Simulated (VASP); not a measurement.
# Si18CN24 (a cell with a defect) in VASP: notebook

Si18CN24 (a cell with a defect) is run at these levels: PBE; tasks: single point.

Everything below comes from runs of VASP 6.6.1. Logs are shortened: lines on timing, memory, paths and dates and some standing lists are left out, and cuts for length are marked.

## 1. The cell of the first run

The cell holds a defect, 43 atoms: a = 7.663 Å, b = 7.663 Å, c = 8.778 Å, α = 90.00°, β = 90.00°, γ = 120.00°.

## 2. Single point, PBE

Contents of INCAR:

```
SYSTEM = Si18CN24
ALGO = Normal
EDIFF = 1E-6
ENCUT = 520
GGA = PE
ISIF = 2
ISMEAR = -1
LASPH = .True.
LCHARG = .False.
LREAL = Auto
LWAVE = .False.
NBANDS = 125
NELM = 80
PREC = Accurate
SIGMA = 0.01
```

Contents of KPOINTS:

```
Automatic mesh
0
Gamma
  1 1 1
  0.25 0.25 0.25
```

Contents of POSCAR:

```
Si18CN24
1.0
    7.6633883341      0.0000000029      0.0000000000
   -3.8316941696      6.6366889750      0.0000000000
    0.0000000000      0.0000000000      8.7784169900
Si N C
18 24 1
Direct
    0.2314345521      0.8266174484      0.2472404611
    0.4029897677      0.2324532209      0.0824303080
    0.8199455337      0.5898503617      0.0866648721
    0.1715183477      0.4059847389      0.2494730421
    0.5928900359      0.7696774218      0.2504157791
    0.7643230025      0.1737494657      0.0830535892
    0.2394209047      0.8270759583      0.5706361689
    0.4074064180      0.2362672718      0.4146991637
    0.8235941959      0.5950567774      0.4136159156
    0.1733077678      0.4056609219      0.5825293712
    0.5944901458      0.7708103710      0.5849229368
    0.7652427327      0.1745135954      0.4168700789
    0.2245933140      0.8203501143      0.9220536575
    0.4165295801      0.2512013809      0.7474017951
    0.8454349431      0.6324130257      0.7551998271
    0.1711133221      0.4065033854      0.9162791934
    0.5893482106      0.7689582388      0.9171481723
    0.7676787927      0.1824546631      0.7496513750
    0.3316261878      0.6669151324      0.2493783943
    0.6613499156      0.3309146316      0.0860503730
    0.9685688523      0.6711660663      0.2498241062
    0.2982774637      0.9720760433      0.0824880597
    0.6680314817      0.7010654097      0.0835501320
    0.3281361537      0.3015581462      0.2488940105
    0.0274536135      0.3279460117      0.0831233200
    0.6985239459      0.0303346259      0.2499961978
    0.3345368945      0.6681572839      0.5808002615
    0.6669577166      0.3360023953      0.4151161305
    0.9756399129      0.6628997389      0.5771619643
    0.3067124709      0.9753404913      0.4103476804
    0.6725596606      0.7049769398      0.4176095428
    0.3381875322      0.3111874925      0.5798273099
    0.0284903721      0.3301264921      0.4167199322
    0.6902900005      0.0317879019      0.5847527635
    0.3303095269      0.6679711451      0.9174141846
    0.6729516029      0.3456552993      0.7502482679
    0.9681243661      0.6568848052      0.9283516477
    0.2610151254      0.9623569900      0.7455938687
    0.6455344199      0.6835534444      0.7521212610
    0.3267008653      0.2999633752      0.9159127170
    0.0308743251      0.3325421841      0.7489757267
    0.6947056764      0.0312652595      0.9148993302
    0.0366911574     -0.0939604189      0.6864567730
```

Potentials or basis: VASP PAW PBE potentials, release 64 (Si, N, C).

Run with:

```bash
$ cat potpaw_PBE.64/Si/POTCAR potpaw_PBE.64/N/POTCAR potpaw_PBE.64/C/POTCAR > POTCAR
$ mpirun -np 1 vasp_std > vasp.out
```

OUTCAR:

```text
SYSTEM = Si18CN24
   EDIFF = 1E-6
   ENCUT = 520
   GGA = PE
   ISIF = 2
   ISMEAR = -1
   LASPH = .True.
   LREAL = Auto
   NELM = 80
   PREC = Accurate

 ion  position               nearest neighbor table
   1  0.231  0.827  0.247-  30 1.74  22 1.74  19 1.74  21 1.75   7 2.84  13 2.86   5 3.01   4 3.02
                             2 3.07   3 3.08   9 3.08   8 3.10
   2  0.403  0.232  0.082-  20 1.73  22 1.74  24 1.75  40 1.75   8 2.92  14 2.94   3 2.99   6 3.02
                             1 3.07   4 3.07  16 3.07  13 3.08
   3  0.820  0.590  0.087-  37 1.70  20 1.73  21 1.74  23 1.75   9 2.87  15 2.92   2 2.99   6 3.00
                            13 3.06   5 3.06   1 3.08  17 3.11
   4  0.172  0.406  0.249-  24 1.74  25 1.75  19 1.75  33 1.75  10 2.92  16 2.92   1 3.02   5 3.03
                             8 3.07   2 3.07  12 3.08   6 3.08
   5  0.593  0.770  0.250-  26 1.74  19 1.75  23 1.75  31 1.75  17 2.93  11 2.94   1 3.01   4 3.03
                             9 3.06   3 3.06   6 3.07  12 3.07
   6  0.764  0.174  0.083-  20 1.74  26 1.75  42 1.75  25 1.75  18 2.93  12 2.93   3 3.00   2 3.02
                            17 3.06   5 3.07  16 3.08   4 3.08
   7  0.239  0.827  0.571-  27 1.71  30 1.72  29 1.77  38 1.81  43 2.18   1 2.84  11 2.96  10 3.01
                             8 3.05  15 3.08  13 3.09   9 3.09
   8  0.407  0.236  0.415-  32 1.74  28 1.74  24 1.74  30 1.75   2 2.92  14 2.92   9 2.99  12 3.01
                             7 3.05  10 3.07   4 3.07   1 3.10
   9  0.824  0.595  0.414-  21 1.73  28 1.73  31 1.74  29 1.76   3 2.87   8 2.99  15 3.01  12 3.02
[... 23 lines left out ...]
  23  0.668  0.701  0.084-   5 1.75   3 1.75  17 1.76
  24  0.328  0.302  0.249-   4 1.74   8 1.74   2 1.75
[... 11 lines left out ...]
  36  0.673  0.346  0.750-  14 1.72  18 1.73  15 1.92
  37  0.968  0.657  0.928-   3 1.70  13 1.72  15 1.75
  38  0.261  0.962  0.746-  43 1.63   7 1.81  13 1.83  14 1.92
  39  0.646  0.684  0.752-  17 1.73  11 1.74  15 1.76
  40  0.327  0.300  0.916-   2 1.75  14 1.75  16 1.75
  41  0.031  0.333  0.749-  16 1.74  10 1.74  18 1.75
  42  0.695  0.031  0.915-  17 1.75   6 1.75  18 1.76
  43  0.037  0.906  0.686-  38 1.63  15 1.96   7 2.18

  LATTYP: Found a hexagonal cell.
 ALAT       =     7.6633883341
 C/A-ratio  =     1.1455007377

  Lattice vectors:

 A1 = (   7.6633883341,   0.0000000029,   0.0000000000)
 A2 = (  -3.8316941696,   6.6366889750,   0.0000000000)
 A3 = (   0.0000000000,   0.0000000000,   8.7784169900)

Analysis of symmetry for initial positions (statically):
=====================================================================
 Subroutine PRICEL returns:
 Original cell was already a primitive cell.

 Routine SETGRP: Setting up the symmetry group for a
 hexagonal supercell.

 Subroutine GETGRP returns: Found  1 space group operations
 (whereof  1 operations were pure point group operations)
 out of a pool of 24 trial point group operations.

The static configuration has the point symmetry C_1 .

Analysis of symmetry for dynamics (positions and initial velocities):
=====================================================================
 Subroutine PRICEL returns:
 Original cell was already a primitive cell.

 Routine SETGRP: Setting up the symmetry group for a
 hexagonal supercell.

 Subroutine GETGRP returns: Found  1 space group operations
 (whereof  1 operations were pure point group operations)
 out of a pool of 24 trial point group operations.

The dynamic configuration has the point symmetry C_1 .

 Subroutine INISYM returns: Found  1 space group operations
 (whereof  1 operations are pure point group operations),
 and found     1 'primitive' translations

----------------------------------------------------------------------------------------

                                     Primitive cell

  volume of cell :     446.4661

  direct lattice vectors                    reciprocal lattice vectors
     7.663388334  0.000000003  0.000000000     0.130490581  0.075338772  0.000000000
    -3.831694170  6.636688975  0.000000000    -0.000000000  0.150677545  0.000000000
     0.000000000  0.000000000  8.778416990     0.000000000  0.000000000  0.113915755

  length of vectors
     7.663388334  7.663388334  8.778416990     0.150677545  0.150677545  0.113915755

  position of ions in fractional coordinates (direct lattice)
     0.231434552  0.826617448  0.247240461
     0.402989768  0.232453221  0.082430308
     0.819945534  0.589850362  0.086664872
     0.171518348  0.405984739  0.249473042
     0.592890036  0.769677422  0.250415779
     0.764323002  0.173749466  0.083053589
[... 35 lines left out ...]
     0.694705676  0.031265260  0.914899330
     0.036691157  0.906039581  0.686456773

  ion indices of the primitive-cell ions
   primitive index   ion index
                 1           1
                 2           2
                 3           3
                 4           4
                 5           5
                 6           6
[... 35 lines left out ...]
                42          42
                43          43

----------------------------------------------------------------------------------------

 KPOINTS: Automatic mesh

Automatic generation of k-mesh.
 Grid dimensions read from file:
 generate k-points for:    1    1    1

 Generating k-lattice:

  Cartesian coordinates                     Fractional coordinates (reciprocal lattice)
     0.130490581  0.075338772  0.000000000     1.000000000 -0.000000000  0.000000000
    -0.000000000  0.150677545  0.000000000    -0.000000000  1.000000000  0.000000000
     0.000000000  0.000000000  0.113915755     0.000000000  0.000000000  1.000000000

  Length of vectors
     0.150677545  0.150677545  0.113915755

  Shift w.r.t. Gamma in fractional coordinates (k-lattice)
     0.250000000  0.250000000  0.250000000

 Subroutine IBZKPT returns following result:
 ===========================================

 Found      6 irreducible k-points:

 Following reciprocal coordinates:
            Coordinates               Weight
  0.250000  0.250000  0.250000      2.000000
 -0.250000  0.500000  0.250000      2.000000
  0.500000  0.250000  0.250000      2.000000
 -0.250000 -0.250000  0.250000      2.000000
  0.250000  0.500000  0.250000      2.000000
  0.500000 -0.250000  0.250000      2.000000
   k-points           NKPTS =      6   k-points in BZ     NKDIM =      6   number of bands    NBANDS=    125
   number of dos      NEDOS =    301   number of ions     NIONS =     43
   total plane-waves  NPLWV = 252000
   dimension x,y,z NGX =    60 NGY =   60 NGZ =   70
   dimension x,y,z NGXF=   120 NGYF=  120 NGZF=  140
   ions per type =              18  24   1
   NGX,Y,Z   is equivalent  to a cutoff of  13.02, 13.02, 13.26 a.u.
   NGXF,Y,Z  is equivalent  to a cutoff of  26.03, 26.03, 26.51 a.u.
 SYSTEM =  Si18CN24
   PREC   = accura    normal or accurate (medium, high low for compatibility)
   ISTART =      0    job   : 0-new  1-cont  2-samecut
   ICHARG =      2    charge: 1-file 2-atom 10-const
   ISPIN  =      1    spin polarized calculation?
   LNONCOLLINEAR =      F non collinear calculations
   LSORBIT =      F    spin-orbit coupling
   LASPH  =      T    aspherical Exc in radial PAW
   ENCUT  =  520.0 eV  38.22 Ry    6.18 a.u.  14.25 14.25 16.32*2*pi/ulx,y,z
   NELM   =     80;   NELMIN=  2; NELMDL= -5     # of ELM steps
   EDIFF  = 0.1E-05   stopping-criterion for ELM
   LREAL  =      T    real-space projection
   EDIFFG = 0.1E-04   stopping-criterion for IOM
   NSW    =      0    number of steps for IOM
   IBRION =     -1    ionic relax: 0-MD 1-quasi-New 2-CG
   NFREE  =      0    steps in history (QN), initial steepest desc. (CG)
   ISIF   =      2    stress and relaxation
   ISYM   =      2    0-nonsym 1-usesym 2-fastsym
   POTIM  = 0.5000    time-step for ionic-motion
   TEBEG  =    0.0;   TEEND  =   0.0 temperature during run
   PSTRESS=    0.0 pullay stress
   NELECT =     196.0000    total number of electrons
   NUPDOWN=      -1.0000    fix difference up-down
   EMIN   =  10.00;   EMAX   =-10.00  energy-range for DOS
   EFERMI =   0.00;   METHOD = LEGACY
   ISMEAR =    -1;   SIGMA  =   0.01  broadening in eV -4-tet -1-fermi 0-gaus
   EFERMI_NEDOS =   21; number of points for ismear=-14 and -15
   IALGO  =     38    algorithm
   IMIX   =      4    mixing-type and parameters
     AMIX     =   0.40;   BMIX     =  1.00
     AMIX_MAG =   1.60;   BMIX_MAG =  1.00
  volume/ion in A,a.u.               =      10.38        70.07
  Fermi-wavevector in a.u.,A,eV,Ry     =   1.244221  2.351236 21.062970  1.548085
  Thomas-Fermi vector in A             =   2.378497
   LORBIT       =      0    0 simple, 1 ext, 2 COOP (PROOUT), +10 PAW based schemes
   GGA     = PE    functional components
   LHFCALC =     F    Hartree Fock is set to
   AEXX    =    0.0000 exact exchange contribution
   IVDW    =     0    specifies the selected vdW correction
   LEPSILON=     F    determine dielectric tensor
   LRPA    =     F    only Hartree local field effects (RPA)
 non-spin polarized calculation
  energy-cutoff  :      520.00
  volume of cell :      446.47
 maximum number of plane-waves:     12026
 NGX is ok and might be reduce to    60
   NGX = 29   NGY = 29   NGZ = 33

 number of electron     196.0000003 magnetization

 Free energy of the ion-electron system (eV)
  ---------------------------------------------------
  ext. energy  EPLUGINS =         0.00000000
  ---------------------------------------------------
  free energy    TOTEN  =      -345.73074992 eV

  energy without entropy =     -345.73074992  energy(sigma->0) =     -345.73074992

 E-fermi :   8.2120     XC(G=0): -10.8548

 val. band max:        7.9281918579   @ k =   0.5000  -0.2500   0.2500
 cond. band min:      10.0725401679   @ k =   0.5000   0.2500   0.2500
 fundamental gap:      2.1443483100
 Fermi energy:         8.2119990280

 k-point     1 :       0.2500    0.2500    0.2500
  band No.  band energies     occupation
      1     -11.3511      2.00000
      2     -10.8211      2.00000
      3     -10.4176      2.00000
      4     -10.3688      2.00000
      5     -10.0976      2.00000
      6      -9.8147      2.00000
[... 667 lines left out ...]
    109      12.3097      0.00000
    110      12.4717      0.00000
 [bands above 110 left out]

------------------------ aborting loop because EDIFF is reached ----------------------------------------

  FORCE on cell =-STRESS in cart. coord.  units (eV):
  Direction    XX          YY          ZZ          XY          YZ          ZX
  --------------------------------------------------------------------------------------
  -------------------------------------------------------------------------------------
  Total        6.9702888     -3.1710051      8.1354951     -1.6244684     -1.5229734     -1.8098964
  in kB       25.0134069    -11.3793909     29.1948377     -5.8295273     -5.4653051     -6.4949496
  external PRESSURE =      14.2762846 kB  Pullay stress =       0.0000000 kB

 VOLUME and BASIS-vectors are now :
 -----------------------------------------------------------------------------
  energy-cutoff  :      520.00
  volume of cell :      446.47
      direct lattice vectors                 reciprocal lattice vectors
     7.663388334  0.000000003  0.000000000     0.130490581  0.075338772  0.000000000
    -3.831694170  6.636688975  0.000000000    -0.000000000  0.150677545  0.000000000
     0.000000000  0.000000000  8.778416990     0.000000000  0.000000000  0.113915755

 POSITION                                       TOTAL-FORCE (eV/Angst)
 -----------------------------------------------------------------------------------
     -1.39377      5.48600      2.17038        -0.114388     -0.101362      0.022981
      2.19758      1.54272      0.72361        -0.029602      0.095094      0.000941
      4.02343      3.91465      0.76078         0.028184     -0.026497      0.005873
     -0.24120      2.69439      2.18998        -0.030147      0.019094     -0.004276
      1.59438      5.10811      2.19825         0.035226     -0.085301      0.013757
      5.19155      1.15312      0.72908         0.094696      0.103980     -0.002550
[... 35 lines left out ...]
      5.20400      0.20750      8.03137        -0.024419      0.084350      0.007541
     -3.19049      6.01310      6.02600        -0.017519     -0.044012     -0.011594
 -----------------------------------------------------------------------------------
    total drift:                               -0.013554      0.003978     -0.008281

  FREE ENERGIE OF THE ION-ELECTRON SYSTEM (eV)
  ---------------------------------------------------
  free  energy   TOTEN  =      -345.7307499196 eV

  energy  without entropy=     -345.7307499196  energy(sigma->0) =     -345.73074992
```

Run time: 9 min. Hardware: 1 thread of AMD EPYC 9R45 (Zen 5), shared host; peak memory 0.62 GiB.

Results:

* Free energy: -345.7307 eV
* Pressure: 1.4 GPa
* Largest force: 0.169 eV/Å
* Band gap on the k mesh: 2.14 eV

Forces in eV/Å, atoms in the order of the input:
```
Si  -0.114 -0.101  0.023
Si  -0.030  0.095  0.001
Si   0.028 -0.026  0.006
Si  -0.030  0.019 -0.004
Si   0.035 -0.085  0.014
Si   0.095  0.104 -0.003
Si  -0.110 -0.095 -0.016
Si  -0.027  0.085 -0.022
Si   0.058 -0.006  0.026
Si  -0.036  0.033  0.015
Si   0.042 -0.098 -0.002
Si   0.100  0.102 -0.003
Si  -0.066 -0.091  0.005
Si  -0.041  0.073  0.008
Si   0.005 -0.032  0.022
Si  -0.048  0.024 -0.016
Si   0.034 -0.089  0.005
Si   0.122  0.094 -0.006
N   -0.020 -0.010  0.005
N    0.016  0.005  0.002
N    0.084  0.086  0.000
N    0.028 -0.098  0.009
N   -0.039  0.013  0.001
N    0.033 -0.015 -0.002
N   -0.088 -0.087  0.005
N   -0.025  0.088  0.008
N   -0.019 -0.022  0.000
N    0.032  0.018  0.015
N    0.088  0.103 -0.102
N    0.030 -0.076 -0.023
N   -0.044  0.018  0.004
N    0.006 -0.020  0.008
N   -0.096 -0.098 -0.012
N   -0.040  0.112 -0.003
N   -0.044 -0.018  0.014
N    0.026 -0.018  0.039
N    0.069  0.089 -0.025
N    0.117 -0.049 -0.006
N   -0.048  0.034 -0.011
N    0.044 -0.016 -0.007
N   -0.086 -0.084  0.033
N   -0.024  0.084  0.008
C   -0.018 -0.044 -0.012
```

Stress tensor (GPa, compression positive):
```
 2.50 -0.58 -0.65
-0.58 -1.14 -0.55
-0.65 -0.55  2.92
```

Levels at points of the mesh, in eV from the valence-band top:
| k point | band 96 | band 97 | band 98 | band 99 | band 100 | band 101 |
| --- | --- | --- | --- | --- | --- | --- |
| (0.25, 0.25, 0.25) | -1.55 | -1.50 | -0.06 | 2.16 | 3.29 | 3.51 |

[end of part 1 of 3]
